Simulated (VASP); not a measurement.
A run of VASP 6.6.1 is set up as follows.

File INCAR:

```
SYSTEM = Bi4BN3
  ALGO = Normal
  EDIFF = 1E-6
  ENCUT = 600
  GGA = PE
  GGA_COMPAT = .FALSE.
  ISIF = 2
  ISMEAR = 0
  LASPH = .TRUE.
  LCHARG = .FALSE.
  LREAL = .FALSE.
  LWAVE = .FALSE.
  NBANDS = 49
  NELM = 120
  PREC = Accurate
  SIGMA = 0.15
```

File KPOINTS:

```
k-points
0
G
  2 2 2
  0 0 0
```

POSCAR

```
Bi4BN3
1.0
    5.5998836195      0.0000000000      0.0000000000
    0.0000000000      5.5998836195      0.0000000000
    0.0000000000      0.0000000000      5.5998836195
B Bi N
1 4 3
Direct
    0.0000000000      0.0000000000      0.0000000000
    0.2457134498      0.2457134498      0.2457134498
    0.2457134498      0.7542865502      0.7542865502
    0.7542865502      0.2457134498      0.7542865502
    0.7542865502      0.7542865502      0.2457134498
    0.0000000000      0.0000000000      0.5000000000
    0.0000000000      0.5000000000      0.0000000000
    0.5000000000      0.0000000000      0.0000000000
```

Potentials or basis: VASP PAW PBE potentials, release 64 (B, Bi_d, N).

The run is started by

```sh
$ cat potpaw_PBE.64/B/POTCAR potpaw_PBE.64/Bi_d/POTCAR potpaw_PBE.64/N/POTCAR > POTCAR
$ mpirun -np 1 vasp_std > vasp.out
```

Problem. What does it give for the largest force?

Solution. 0.033 eV/Å.

Problem. What does it give for the band gap on the k mesh?

Solution. Zero (bands 39 and 40 overlap by 1.40 eV).

Forces on the atoms (eV/Å):
```
B    0.000  0.000  0.000
Bi  -0.019 -0.019 -0.019
Bi  -0.019  0.019  0.019
Bi   0.019 -0.019  0.019
Bi   0.019  0.019 -0.019
N    0.000  0.000  0.000
N    0.000  0.000  0.000
N    0.000  0.000  0.000
```

Caveat: the k points lie up to 0.56 Å⁻¹ apart, too coarse for converged energies and pressures of a metal; spin-orbit coupling is left out, which moves the levels of the heavy elements.

Cost: the PBE single point behind this (8 atoms in its input) took 76 s of wall time on one MPI rank of Intel Xeon 8481C. The host was shared with other jobs.
